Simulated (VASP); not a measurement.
# Li16Nb16CuO48 (a cell with a defect) in VASP: a series of runs, part 3 of 3

VASP 6.6.1. The steps go on from the part before.

## (4) Single point, PBE

INCAR reads:

```
SYSTEM = Li16Nb16CuO48
  PREC = Accurate
  ENCUT = 520
  EDIFF = 1E-7
  ISMEAR = -1
  SIGMA = 0.01
  LREAL = Auto
  LASPH = .TRUE.
  NELM = 100
  ALGO = Normal
  ISIF = 2
  LWAVE = .FALSE.
  LCHARG = .TRUE.
  GGA = PE
  LELF = .TRUE.
  LVHAR = .TRUE.
  NBANDS = 324
  NELECT = 554.0
```

KPOINTS reads:

```
Automatic mesh
0
G
  1 1 1
  0 0 0
```

POSCAR reads:

```
Li16Nb16CuO48
1.0
    5.1899002700      2.9963903200      9.3444465000
   -5.1899002700      2.9963903200      9.3444465000
    0.0000000000     -5.9927806400      9.3444465000
Li Nb O Cu
16 16 48 1
Direct
    0.3040207424      0.4025860275      0.3518531400
    0.1218725878      0.1053493416      0.1008370948
    0.3635087311      0.3549511486      0.8575365156
    0.1085775080      0.1158934482      0.6082863398
    0.3629088977      0.8599508187      0.3584422901
    0.1100516652      0.6075302035      0.1118429667
    0.3549395815      0.8567553900      0.8686892439
    0.1135077030      0.6087073921      0.6039332219
    0.8656473239      0.3650496506      0.3614890368
    0.6117210660      0.0967419988      0.1024218817
    0.8624960069      0.3554334695      0.8592500548
    0.6116334496      0.1118415721      0.6054147098
    0.8639910680      0.8628656129      0.3537090326
    0.6112485280      0.6076405588      0.1152610954
    0.8592115070      0.8587392436      0.8625168031
    0.6071761319      0.6031109285      0.6109108029
    0.5008871112      0.4982198153      0.4985265610
    0.2495639064      0.2475650241      0.2486023442
    0.5036452832      0.4983004792      0.9985237143
    0.2503261083      0.2502877646      0.7456834867
    0.5001655315      0.9804522172      0.5204710263
    0.2502904796      0.7544753124      0.2469268578
    0.5017031885      0.9985400959      0.9970168798
    0.2510124508      0.7466233231      0.7512946737
    0.9896759617      0.5055063497      0.5035800551
    0.7798190245      0.2490057417      0.2444191868
    1.0079659148      0.5000075991      0.9944585991
    0.7494064956      0.2483600661      0.7504207708
    1.0026178879      0.9953059940      0.5065885041
    0.7524042756      0.7483436966      0.2475017502
    1.0008479388      0.9984937510      0.9992847136
    0.7538071333      0.7474222322      0.7509771188
    0.1359899923      0.3302083680      0.4426521532
    0.3225403207      0.4440586481      0.1424158134
    0.4375704438      0.1221335539      0.3324264244
    0.1953810788      0.0708158721      0.3934365545
    0.3903356377      0.1946654037      0.0698454495
    0.0720808238      0.3923769593      0.1940955084
    0.1420722964      0.3207518377      0.9435507646
    0.3221480140      0.4436538170      0.6393079313
    0.4462797705      0.1387962126      0.8201810324
    0.1970701911      0.0707431008      0.8879876430
    0.3908082097      0.1928676046      0.5700962149
    0.0700453841      0.3914962624      0.6936317498
    0.1408860783      0.8225238394      0.4465571681
    0.3221039281      0.9452873867      0.1410667464
    0.4443243271      0.6411217503      0.3217081077
    0.1842706059      0.5829123702      0.3930463644
    0.3878267632      0.6955430808      0.0721583084
    0.0716433844      0.8960145240      0.1923120266
    0.1394973726      0.8189343207      0.9476901942
    0.3154142384      0.9420095159      0.6481883117
    0.4453814292      0.6395233100      0.8217709532
    0.1977357622      0.5670925707      0.8921054406
    0.3898693736      0.6943497909      0.5729828966
    0.0704189583      0.8881497005      0.6970932362
    0.6429388121      0.3211484282      0.4444180147
    0.8269141638      0.4486084357      0.1420501802
    0.9562782293      0.1424728034      0.3172039947
    0.7073528130      0.0708958816      0.3880281951
    0.8987881174      0.1970528604      0.0665938438
    0.5915615010      0.4081412134      0.1739907730
    0.6404921256      0.3183485558      0.9466670444
    0.8153620561      0.4467721217      0.6426511939
    0.9448547633      0.1410240954      0.8215011022
    0.6954468401      0.0689245890      0.8911431057
    0.8920578407      0.1961529462      0.5714764937
    0.5713174941      0.3892070582      0.6954503629
    0.6396563087      0.8151758664      0.4512244330
    0.8201219312      0.9470908450      0.1419528442
    0.9429288506      0.6438051836      0.3203864142
    0.6953880717      0.5714754787      0.3895998902
    0.8924856285      0.6969758986      0.0685231379
    0.5733524488      0.8902072850      0.1937905438
    0.6416053333      0.8181794393      0.9460469693
    0.8205569988      0.9486598457      0.6387028755
    0.9463360490      0.6413910756      0.8187787075
    0.6985592774      0.5724385495      0.8805234001
    0.8874792802      0.7003151827      0.5687758594
    0.5682365189      0.8902565796      0.6992357728
    0.5538610014      0.2249117131      0.2814167787
```

Potentials or basis: VASP PAW PBE potentials, release 64 (Li_sv, Nb_sv, O, Cu).

Run with:

```sh
$ cat potpaw_PBE.64/Li_sv/POTCAR potpaw_PBE.64/Nb_sv/POTCAR potpaw_PBE.64/O/POTCAR potpaw_PBE.64/Cu/POTCAR > POTCAR
$ mpirun -np 1 vasp_gam > vasp.out
```

OUTCAR:

```text
SYSTEM = Li16Nb16CuO48
   PREC = Accurate
   ENCUT = 520
   EDIFF = 1E-7
   ISMEAR = -1
   LREAL = Auto
   LASPH = .TRUE.
   NELM = 100
   ISIF = 2
   GGA = PE
   NELECT = 554.0

 ion  position               nearest neighbor table
   1  0.304  0.403  0.352-  48 1.83  33 1.95  34 2.01  81 2.31  25 2.72
   2  0.122  0.105  0.101-  46 2.02  39 2.07  59 2.15  42 2.21  50 2.22  61 2.26
   3  0.364  0.355  0.858-  68 2.06  37 2.07  54 2.10  41 2.23  39 2.26  40 2.26
   4  0.109  0.116  0.608-  65 2.08  52 2.09  33 2.10  67 2.24  36 2.25
   5  0.363  0.860  0.358-  74 2.07  55 2.10  36 2.10  46 2.26  47 2.26  45 2.28
   6  0.110  0.608  0.112-  51 2.08  71 2.08  34 2.09  38 2.23  73 2.26  54 2.27
   7  0.355  0.857  0.869-  49 2.02  42 2.06  80 2.11  51 2.24  53 2.28  52 2.28
   8  0.114  0.609  0.604-  40 2.08  45 2.08  77 2.12  48 2.15  44 2.26
   9  0.866  0.365  0.361-  38 2.04  72 2.05  67 2.07  58 2.27
  10  0.612  0.097  0.102-  70 2.07  74 2.11  66 2.12  63 2.15  37 2.21  35 2.23  81 2.67
  11  0.862  0.355  0.859-  61 2.06  44 2.07  78 2.10  65 2.22  64 2.27  63 2.28
  12  0.612  0.112  0.605-  57 2.06  76 2.07  41 2.10  60 2.23  43 2.27
  13  0.864  0.863  0.354-  50 2.05  60 2.06  79 2.08  70 2.22  71 2.25
  14  0.611  0.608  0.115-  62 2.03  47 2.06  75 2.08  58 2.10
  15  0.859  0.859  0.863-  73 2.04  66 2.06  56 2.08  75 2.27  77 2.27
  16  0.607  0.603  0.611-  64 2.05  69 2.09  53 2.09  68 2.19  55 2.22  72 2.23
  17  0.501  0.498  0.499-  57 1.87  47 1.88  40 1.88  72 2.17  68 2.18  55 2.19
[... 50 lines left out ...]
  68  0.571  0.389  0.695-  28 1.88   3 2.06  17 2.18  16 2.19
  69  0.640  0.815  0.451-  21 1.85  16 2.09  30 2.21
  70  0.820  0.947  0.142-  31 1.89  10 2.07  30 2.18  13 2.22
  71  0.943  0.644  0.320-  25 1.88   6 2.08  30 2.14  13 2.25
  72  0.695  0.571  0.390-  30 1.88   9 2.05  17 2.17  16 2.23
  73  0.892  0.697  0.069-  30 1.87  15 2.04  27 2.19   6 2.26
  74  0.573  0.890  0.194-  30 1.88   5 2.07  10 2.11  23 2.18
  75  0.642  0.818  0.946-  23 1.88  14 2.08  32 2.15  15 2.27
  76  0.821  0.949  0.639-  29 1.87  12 2.07  32 2.19
  77  0.946  0.641  0.819-  27 1.89   8 2.12  32 2.12  15 2.27
  78  0.699  0.572  0.881-  32 1.85  11 2.10  19 2.16
  79  0.887  0.700  0.569-  32 1.87  13 2.08  25 2.14
  80  0.568  0.890  0.699-  32 1.93  21 2.03   7 2.11
  81  0.554  0.225  0.281-  35 1.84  62 1.84  60 1.98   1 2.31  26 2.45  21 2.59  10 2.67

  LATTYP: Found a trigonal (rhomboedric) cell.
[... 298 lines left out ...]
   LEPSILON=     F    determine dielectric tensor
   LRPA    =     F    only Hartree local field effects (RPA)
 non-spin polarized calculation
  energy-cutoff  :      520.00
  volume of cell :      871.89
 maximum number of plane-waves:     11751
 NGX is ok and might be reduce to    84
   NGX = 41   NGY = 41   NGZ = 41

 number of electron     554.0000018 magnetization

 Free energy of the ion-electron system (eV)
  ---------------------------------------------------
  ext. energy  EPLUGINS =         0.00000000
  ---------------------------------------------------
  free energy    TOTEN  =      -646.74916626 eV

  energy without entropy =     -646.74916626  energy(sigma->0) =     -646.74916626

 E-fermi :   5.0666     XC(G=0): -10.7427

 val. band max:        4.7694314324   @ k =   0.0000   0.0000   0.0000
 cond. band min:       6.9742597425   @ k =   0.0000   0.0000   0.0000
 fundamental gap:      2.2048283101
 Fermi energy:         5.0666318291

 k-point     1 :       0.0000    0.0000    0.0000
  band No.  band energies     occupation
      1     -50.8313      2.00000
      2     -50.8204      2.00000
      3     -50.8055      2.00000
      4     -50.7880      2.00000
      5     -50.7818      2.00000
      6     -50.7674      2.00000
[... 281 lines left out ...]
    288       7.3717      0.00000
    289       7.5110      0.00000
 [bands above 289 left out]

------------------------ aborting loop because EDIFF is reached ----------------------------------------

  FORCE on cell =-STRESS in cart. coord.  units (eV):
  Direction    XX          YY          ZZ          XY          YZ          ZX
  --------------------------------------------------------------------------------------
  -------------------------------------------------------------------------------------
  Total       -0.5756155      0.1947515      0.7291697      1.8891781      4.0786191      0.0725983
  in kB       -1.0577447      0.3578731      1.3399142      3.4715326      7.4948251      0.1334059
  external PRESSURE =       0.2133475 kB  Pullay stress =       0.0000000 kB

 VOLUME and BASIS-vectors are now :
 -----------------------------------------------------------------------------
  energy-cutoff  :      520.00
  volume of cell :      871.89
      direct lattice vectors                 reciprocal lattice vectors
     5.189900270  2.996390320  9.344446500     0.096340965  0.055622482  0.035671811
    -5.189900270  2.996390320  9.344446500    -0.096340965  0.055622482  0.035671811
     0.000000000 -5.992780640  9.344446500     0.000000000 -0.111244964  0.035671811

 POSITION                                       TOTAL-FORCE (eV/Angst)
 -----------------------------------------------------------------------------------
     -0.51154      0.00869      9.89072         0.177386     -0.111535      0.076385
      0.08575      0.07655      3.06553        -0.002324      0.004010     -0.005335
      0.04441     -2.98624     14.72681        -0.003953      0.005471     -0.010145
     -0.03797     -2.97272      7.78166        -0.000890     -0.001643      0.001944
     -2.57960      1.51610     14.77639        -0.000210      0.002771     -0.005840
     -2.58186      1.47990      7.75052        -0.003766     -0.006775      0.021400
[... 73 lines left out ...]
     -1.67125      0.17985     20.16278        -0.003685      0.010888     -0.009820
      1.70721      0.64704      9.90688         0.172813      0.193179     -0.209211
 -----------------------------------------------------------------------------------
    total drift:                               -0.000800      0.004006      0.017100

  FREE ENERGIE OF THE ION-ELECTRON SYSTEM (eV)
  ---------------------------------------------------
  free  energy   TOTEN  =      -646.7491662590 eV

  energy  without entropy=     -646.7491662590  energy(sigma->0) =     -646.74916626
```

Wall time 52 min (1 thread of AMD EPYC, shared host); peak memory 1.1 GiB.

What came out:

- Free energy: -646.7492 eV
- Largest force: 0.333 eV/Å

Forces on the atoms (eV/Å):
```
Li   0.177 -0.112  0.076
Li  -0.002  0.004 -0.005
Li  -0.004  0.005 -0.010
Li  -0.001 -0.002  0.002
Li   0.000  0.003 -0.006
Li  -0.004 -0.007  0.021
Li  -0.004 -0.005 -0.005
Li   0.002 -0.005 -0.006
Li  -0.009 -0.002  0.012
Li   0.009  0.019 -0.062
Li  -0.008  0.000  0.000
Li  -0.006  0.011 -0.010
Li  -0.009 -0.006 -0.002
Li  -0.002  0.005  0.000
Li  -0.006  0.002 -0.002
Li  -0.006  0.002  0.007
Nb  -0.006  0.011  0.019
Nb   0.013  0.007  0.057
Nb  -0.020  0.002  0.047
Nb   0.000  0.008  0.027
Nb  -0.025 -0.012  0.054
Nb  -0.005 -0.012  0.035
Nb  -0.010  0.007  0.029
Nb  -0.028  0.006  0.046
Nb  -0.009  0.005  0.026
Nb  -0.011  0.013  0.079
Nb   0.007  0.010  0.050
Nb  -0.028  0.016  0.047
Nb  -0.001  0.013  0.031
Nb   0.002 -0.011  0.041
Nb  -0.013 -0.002  0.021
Nb   0.002 -0.026  0.057
O   -0.002 -0.022 -0.034
O    0.009 -0.044  0.014
O   -0.024 -0.082 -0.127
O   -0.016 -0.023 -0.021
O   -0.005 -0.001 -0.021
O   -0.027  0.016 -0.011
O   -0.001  0.006 -0.016
O    0.006 -0.002 -0.009
O   -0.010 -0.002 -0.017
O   -0.014  0.000  0.001
O   -0.008  0.023 -0.033
O    0.003  0.009  0.001
O    0.002  0.006 -0.026
O    0.011 -0.004 -0.019
O   -0.005 -0.013 -0.008
O   -0.004 -0.002 -0.006
O    0.015  0.005 -0.008
O    0.008  0.001 -0.001
O   -0.006  0.004 -0.012
O    0.014 -0.024 -0.011
O   -0.005 -0.024 -0.007
O   -0.012 -0.026 -0.016
O    0.003 -0.010  0.003
O    0.007  0.002 -0.002
O    0.000  0.009 -0.007
O    0.001 -0.008 -0.003
O   -0.001 -0.015  0.000
O    0.021 -0.010  0.032
O    0.010 -0.009  0.020
O   -0.029  0.065  0.050
O   -0.008  0.011 -0.014
O    0.010 -0.002 -0.014
O   -0.011 -0.013 -0.002
O   -0.017 -0.014 -0.012
O    0.006 -0.011 -0.008
O    0.000  0.008 -0.001
O   -0.014  0.013 -0.001
O   -0.009  0.000 -0.008
O   -0.015 -0.004 -0.012
O   -0.024 -0.004  0.005
O   -0.005 -0.004  0.000
O   -0.007  0.015 -0.010
O    0.001  0.018 -0.020
O    0.005 -0.006 -0.015
O   -0.026  0.000 -0.022
O   -0.015  0.005 -0.016
O    0.023  0.008 -0.012
O   -0.004  0.011 -0.010
Cu   0.173  0.193 -0.209
```

Levels at points of the mesh, in eV from the Fermi level:
| k point | band 274 | band 275 | band 276 | band 277 | band 278 | band 279 | band 280 | band 281 |
| --- | --- | --- | --- | --- | --- | --- | --- | --- |
| (0.00, 0.00, 0.00) | -1.25 | -1.20 | -0.97 | -0.30 | 1.91 | 1.98 | 2.07 | 2.13 |

Caveat: the k points lie up to 0.73 Å⁻¹ apart; the cell carries a net charge on a neutralising background, which shifts energy and pressure; the cell is charged against a uniform background, so pressure and absolute levels hang on convention; the cutoff is under 1.25 times the usual one of these potentials, so pressure, stress and relaxed cells hold a basis-set (Pulay) error.
